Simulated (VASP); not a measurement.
# AcO (Fm-3m) in VASP: a series of runs, part 2 of 2

VASP 6.6.1.

## (4) Single point, PBE (19.65 Å³/atom)

This run uses another cell than the first one, of 19.65 Å³/atom.

INCAR

```
PREC = Accurate
ENCUT = 600
EDIFF = 1E-6
ISMEAR = 0
SIGMA = 0.05
LREAL = False
LASPH = True
NELM = 200
ALGO = Normal
ISIF = 2
LWAVE = False
LCHARG = False
GGA = PE
NBANDS = 16
GGA_COMPAT = False
LMAXMIX = 6
```

KPOINTS

```
Automatic mesh
0
Gamma
  8 8 8
```

POSCAR

```
AcO
1.0
    0.0000000000      2.6982683256      2.6982683256
    2.6982683256      0.0000000000      2.6982683256
    2.6982683256      2.6982683256      0.0000000000
Ac O
1 1
Direct
    0.5000000000      0.5000000000      0.5000000000
    0.0000000000      0.0000000000      0.0000000000
```

Potentials or basis: VASP PAW PBE potentials, release 64 (Ac, O).

Started as:

```bash
> cat potpaw_PBE.64/Ac/POTCAR potpaw_PBE.64/O/POTCAR > POTCAR
> mpirun -np 1 vasp_std > vasp.out
```

OUTCAR:

```text
PREC = Accurate
   ENCUT = 600
   EDIFF = 1E-6
   ISMEAR = 0
   LREAL = False
   LASPH = True
   NELM = 200
   ISIF = 2
   GGA = PE

 ion  position               nearest neighbor table
   1  0.500  0.500  0.500-   2 2.70   2 2.70   2 2.70   2 2.70   2 2.70   2 2.70
   2  0.000  0.000  0.000-   1 2.70   1 2.70   1 2.70   1 2.70   1 2.70   1 2.70

  LATTYP: Found a face centered cubic cell.
 ALAT       =     5.3965366512

  Lattice vectors:

 A1 = (   0.0000000000,   2.6982683256,   2.6982683256)
 A2 = (   2.6982683256,   0.0000000000,   2.6982683256)
 A3 = (   2.6982683256,   2.6982683256,   0.0000000000)

Analysis of symmetry for initial positions (statically):
=====================================================================
 Subroutine PRICEL returns:
 Original cell was already a primitive cell.

 Routine SETGRP: Setting up the symmetry group for a
 face centered cubic supercell.

 Subroutine GETGRP returns: Found 48 space group operations
 (whereof 48 operations were pure point group operations)
 out of a pool of 48 trial point group operations.

The static configuration has the point symmetry O_h .

Analysis of symmetry for dynamics (positions and initial velocities):
=====================================================================
 Subroutine PRICEL returns:
 Original cell was already a primitive cell.

 Routine SETGRP: Setting up the symmetry group for a
 face centered cubic supercell.

 Subroutine GETGRP returns: Found 48 space group operations
 (whereof 48 operations were pure point group operations)
 out of a pool of 48 trial point group operations.

The dynamic configuration has the point symmetry O_h .

 Subroutine INISYM returns: Found 48 space group operations
 (whereof 48 operations are pure point group operations),
 and found     1 'primitive' translations

----------------------------------------------------------------------------------------

                                     Primitive cell

  volume of cell :      39.2903

  direct lattice vectors                    reciprocal lattice vectors
     0.000000000  2.698268326  2.698268326    -0.185304032  0.185304032  0.185304032
     2.698268326  0.000000000  2.698268326     0.185304032 -0.185304032  0.185304032
     2.698268326  2.698268326  0.000000000     0.185304032  0.185304032 -0.185304032

  length of vectors
     3.815927661  3.815927661  3.815927661     0.320955998  0.320955998  0.320955998

  position of ions in fractional coordinates (direct lattice)
     0.500000000  0.500000000  0.500000000
     0.000000000  0.000000000  0.000000000

  ion indices of the primitive-cell ions
   primitive index   ion index
                 1           1
                 2           2

----------------------------------------------------------------------------------------

 KPOINTS: Automatic mesh

Automatic generation of k-mesh.
 Grid dimensions read from file:
 generate k-points for:    8    8    8

 Generating k-lattice:

  Cartesian coordinates                     Fractional coordinates (reciprocal lattice)
    -0.023163004  0.023163004  0.023163004     0.125000000  0.000000000  0.000000000
     0.023163004 -0.023163004  0.023163004     0.000000000  0.125000000  0.000000000
     0.023163004  0.023163004 -0.023163004     0.000000000  0.000000000  0.125000000

  Length of vectors
     0.040119500  0.040119500  0.040119500

  Shift w.r.t. Gamma in fractional coordinates (k-lattice)
     0.000000000  0.000000000  0.000000000

 Subroutine IBZKPT returns following result:
 ===========================================

 Found     29 irreducible k-points:

 Following reciprocal coordinates:
            Coordinates               Weight
  0.000000  0.000000  0.000000      1.000000
  0.125000  0.000000  0.000000      8.000000
  0.250000  0.000000  0.000000      8.000000
  0.375000  0.000000  0.000000      8.000000
  0.500000  0.000000  0.000000      4.000000
  0.125000  0.125000  0.000000      6.000000
[... 16 lines left out ...]
  0.500000  0.250000  0.125000     48.000000
 -0.375000  0.250000  0.125000     24.000000
 [... further k-points ...]
   k-points           NKPTS =     29   k-points in BZ     NKDIM =     29   number of bands    NBANDS=     16
   number of dos      NEDOS =    301   number of ions     NIONS =      2
   total plane-waves  NPLWV =  27000
   dimension x,y,z NGX =    30 NGY =   30 NGZ =   30
   dimension x,y,z NGXF=    60 NGYF=   60 NGZF=   60
   ions per type =               1   1
   NGX,Y,Z   is equivalent  to a cutoff of  13.07, 13.07, 13.07 a.u.
   NGXF,Y,Z  is equivalent  to a cutoff of  26.14, 26.14, 26.14 a.u.
 SYSTEM =  unknown system
   PREC   = accura    normal or accurate (medium, high low for compatibility)
   ISTART =      0    job   : 0-new  1-cont  2-samecut
   ICHARG =      2    charge: 1-file 2-atom 10-const
   ISPIN  =      1    spin polarized calculation?
   LNONCOLLINEAR =      F non collinear calculations
   LSORBIT =      F    spin-orbit coupling
   LASPH  =      T    aspherical Exc in radial PAW
   ENCUT  =  600.0 eV  44.10 Ry    6.64 a.u.   7.62  7.62  7.62*2*pi/ulx,y,z
   NELM   =    200;   NELMIN=  2; NELMDL= -5     # of ELM steps
   EDIFF  = 0.1E-05   stopping-criterion for ELM
   LREAL  =      F    real-space projection
   EDIFFG = 0.1E-04   stopping-criterion for IOM
   NSW    =      0    number of steps for IOM
   IBRION =     -1    ionic relax: 0-MD 1-quasi-New 2-CG
   NFREE  =      0    steps in history (QN), initial steepest desc. (CG)
   ISIF   =      2    stress and relaxation
   ISYM   =      2    0-nonsym 1-usesym 2-fastsym
   POTIM  = 0.5000    time-step for ionic-motion
   TEBEG  =    0.0;   TEEND  =   0.0 temperature during run
   PSTRESS=    0.0 pullay stress
   NELECT =      17.0000    total number of electrons
   NUPDOWN=      -1.0000    fix difference up-down
   EMIN   =  10.00;   EMAX   =-10.00  energy-range for DOS
[... 5 lines left out ...]
     AMIX     =   0.40;   BMIX     =  1.00
     AMIX_MAG =   1.60;   BMIX_MAG =  1.00
  volume/ion in A,a.u.               =      19.65       132.57
  Fermi-wavevector in a.u.,A,eV,Ry     =   1.238215  2.339887 20.860126  1.533176
  Thomas-Fermi vector in A             =   2.372750
   LORBIT       =      0    0 simple, 1 ext, 2 COOP (PROOUT), +10 PAW based schemes
   GGA     = PE    functional components
   LHFCALC =     F    Hartree Fock is set to
   AEXX    =    0.0000 exact exchange contribution
   IVDW    =     0    specifies the selected vdW correction
   LEPSILON=     F    determine dielectric tensor
   LRPA    =     F    only Hartree local field effects (RPA)
 non-spin polarized calculation
 Gauss-broadening in eV      SIGMA  =   0.05
  energy-cutoff  :      600.00
  volume of cell :       39.29
 maximum number of plane-waves:      1363
   NGX = 15   NGY = 15   NGZ = 15

 number of electron      16.9999998 magnetization

 Free energy of the ion-electron system (eV)
  ---------------------------------------------------
  ext. energy  EPLUGINS =         0.00000000
  ---------------------------------------------------
  free energy    TOTEN  =       -14.17405388 eV

  energy without entropy =      -14.17184679  energy(sigma->0) =      -14.17295033

 E-fermi :   9.0118     XC(G=0): -10.9678

 val. band max:        8.8935558378   @ k =   0.1250   0.1250   0.0000
 cond. band min:       9.0304465370   @ k =   0.1250   0.1250   0.0000
 fundamental gap:      0.1368906992
 Fermi energy:         9.0117515998

 k-point     1 :       0.0000    0.0000    0.0000
  band No.  band energies     occupation
      1     -26.6024      2.00000
      2     -10.1036      2.00000
      3      -5.6211      2.00000
      4      -5.6211      2.00000
      5      -5.6211      2.00000
      6       4.5358      2.00000
[... 8 lines left out ...]
     15      12.9187      0.00000
     16      15.1213      0.00000
[... 419 lines left out ...]
 k-point    24 :      -0.3750    0.2500    0.1250
  band No.  band energies     occupation
      1     -26.3808      2.00000
      2     -10.8371      2.00000
      3      -6.4725      2.00000
      4      -6.3955      2.00000
      5      -5.7116      2.00000
      6       3.2819      2.00000
[... 8 lines left out ...]
     15      14.8458      0.00000
     16      14.9076      0.00000

 [... further k-points ...]

------------------------ aborting loop because EDIFF is reached ----------------------------------------

  FORCE on cell =-STRESS in cart. coord.  units (eV):
  Direction    XX          YY          ZZ          XY          YZ          ZX
  --------------------------------------------------------------------------------------
  -------------------------------------------------------------------------------------
  Total       -0.0666426     -0.0666426     -0.0666426      0.0000000     -0.0000000      0.0000000
  in kB       -2.7175487     -2.7175487     -2.7175487      0.0000000     -0.0000000      0.0000000
  external PRESSURE =      -2.7175487 kB  Pullay stress =       0.0000000 kB

 VOLUME and BASIS-vectors are now :
 -----------------------------------------------------------------------------
  energy-cutoff  :      600.00
  volume of cell :       39.29
      direct lattice vectors                 reciprocal lattice vectors
     0.000000000  2.698268326  2.698268326    -0.185304032  0.185304032  0.185304032
     2.698268326  0.000000000  2.698268326     0.185304032 -0.185304032  0.185304032
     2.698268326  2.698268326  0.000000000     0.185304032  0.185304032 -0.185304032

 POSITION                                       TOTAL-FORCE (eV/Angst)
 -----------------------------------------------------------------------------------
      2.69827      2.69827      2.69827         0.000000     -0.000000      0.000000
      0.00000      0.00000      0.00000         0.000000      0.000000     -0.000000
 -----------------------------------------------------------------------------------
    total drift:                               -0.000000      0.000000      0.000000

  FREE ENERGIE OF THE ION-ELECTRON SYSTEM (eV)
  ---------------------------------------------------
  free  energy   TOTEN  =       -14.1740538782 eV

  energy  without entropy=      -14.1718467871  energy(sigma->0) =      -14.17295033
```

OSZICAR:

```text
N       E                     dE             d eps       ncg     rms          rms(c)
DAV:   1     0.145493708290E+03    0.14549E+03   -0.72919E+03   928   0.110E+03
DAV:   2    -0.122989581055E+01   -0.14672E+03   -0.13546E+03  1104   0.258E+02
DAV:   3    -0.151860435277E+02   -0.13956E+02   -0.13539E+02  1448   0.851E+01
DAV:   4    -0.159434693378E+02   -0.75743E+00   -0.75636E+00  1336   0.171E+01
DAV:   5    -0.159604727236E+02   -0.17003E-01   -0.17002E-01  1456   0.201E+00    0.139E+01
DAV:   6    -0.142791919522E+02    0.16813E+01   -0.80911E+00  1344   0.183E+01    0.129E+01
DAV:   7    -0.141993787309E+02    0.79813E-01   -0.10300E+00  1272   0.765E+00    0.755E+00
DAV:   8    -0.141879372948E+02    0.11441E-01   -0.25734E-01  1296   0.357E+00    0.892E-01
DAV:   9    -0.141738487552E+02    0.14089E-01   -0.57167E-02  1560   0.172E+00    0.190E-01
DAV:  10    -0.141743415957E+02   -0.49284E-03   -0.43886E-03  1352   0.512E-01    0.139E-01
DAV:  11    -0.141740450456E+02    0.29655E-03   -0.78629E-04  1496   0.232E-01    0.184E-02
DAV:  12    -0.141740558089E+02   -0.10763E-04   -0.10292E-04  1168   0.658E-02    0.147E-02
DAV:  13    -0.141740539067E+02    0.19022E-05   -0.77399E-06  1480   0.193E-02    0.246E-03
DAV:  14    -0.141740538782E+02    0.28515E-07   -0.34599E-07   760   0.457E-03
   1 F= -.14174054E+02 E0= -.14172950E+02  d E =-.220709E-02
```

It took 65 s on 1 thread of Intel Xeon 8259CL, shared host; peak memory 0.2 GiB.

What came out:

```
Free energy            : -14.1741 eV
Pressure               : -0.3 GPa
Band gap on the k mesh : zero (an odd number of electrons rules out a gap without spin polarisation)
```

Levels at points of the mesh, in eV from the Fermi level:
| k point | band 6 | band 7 | band 8 | band 9 | band 10 | band 11 | band 12 | band 13 |
| --- | --- | --- | --- | --- | --- | --- | --- | --- |
| (0.00, 0.00, 0.00) | -4.48 | -4.48 | -4.48 | -1.02 | 1.11 | 1.11 | 1.11 | 2.18 |
| (0.50, 0.00, 0.00) | -6.35 | -5.55 | -5.55 | 1.23 | 2.79 | 4.03 | 4.03 | 4.11 |
| (0.50, 0.50, 0.00) | -4.04 | -4.04 | -3.56 | -2.13 | 2.64 | 3.96 | 4.51 | 5.00 |

Caveat: spin-orbit coupling is left out, which moves the levels of the heavy elements; an odd number of electrons without spin polarisation forces a metal; a magnetic or distorted state may lie lower.

## (5) Summary

| cell | gap on the mesh (eV) | pressure (GPa) |
| --- | --- | --- |
| a = 3.796 Å, angles 60.0°, 2 atoms | none | 1.3 |
| a = 3.808 Å, angles 60.0°, 2 atoms | none | 0.4 |
| a = 3.816 Å, angles 60.0°, 2 atoms | none | -0.3 |

Alike in all rows: task single point; level PBE; potentials or basis VASP PAW PBE potentials, release 64 (Ac, O); no spin polarisation; k mesh 8 × 8 × 8; cutoff (eV) 600; smearing gaussian 0.05 eV.

Caveats: spin-orbit coupling is left out, which moves the levels of the heavy elements; an odd number of electrons without spin polarisation forces a metal; a magnetic or distorted state may lie lower.

Absolute energies hang on the potentials; compare differences alone.

The gap in the log of VASP goes by the Fermi energy; the results here count the filled bands.